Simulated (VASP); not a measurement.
A run of VASP 6.6.1:

The input INCAR:

```
  PREC = Accurate
  ENCUT = 400
  EDIFF = 1E-6
  ISMEAR = 0
  SIGMA = 0.05
  LREAL = F
  LASPH = T
  NELM = 120
  ALGO = Normal
  ISIF = 2
  LWAVE = F
  LCHARG = T
  LDIPOL = T
  IDIPOL = 3
  DIPOL = 0.5 0.5 0.352
  GGA = PE
  IVDW = 12
  LELF = T
  LVHAR = T
  LVACPOTAV = T
  NBANDS = 26
  GGA_COMPAT = F
  NELMDL = -8
```

File KPOINTS:

```
regular mesh
0
Gamma
  6 6 1
```

The input POSCAR:

```
GaSb
1.0
    4.3491655058      0.0000000000      0.0000000000
   -2.1745827529      3.7664878133      0.0000000000
    0.0000000000      0.0000000000     18.9102907523
Ga Sb
2 2
Direct
    0.3333333333      0.6666666667      0.2869104192
    1.3333333333      0.6666666667      0.4630949363
    0.6666666667      0.3333333333      0.2379656695
    1.0000000000      1.0000000000      0.4188972184
```

Potentials or basis: VASP PAW PBE potentials, release 64 (Ga_d, Sb).

Command:

```sh
$ cat potpaw_PBE.64/Ga_d/POTCAR potpaw_PBE.64/Sb/POTCAR > POTCAR
$ mpirun -np 1 vasp_std > vasp.out
```

Hardware: 1 thread of Intel(R) Xeon(R) Platinum 8175M CPU @ 2.50GHz (Skylake/Cascade Lake), with other jobs on the host.

Task: How long does it take, and how much memory?

Result: It took 110 s on 1 thread of Intel(R) Xeon(R) Platinum 8175M CPU @ 2.50GHz (Skylake/Cascade Lake) (shared host), peak memory 0.3 GiB. Counts: scf iterations 26, k points 7.
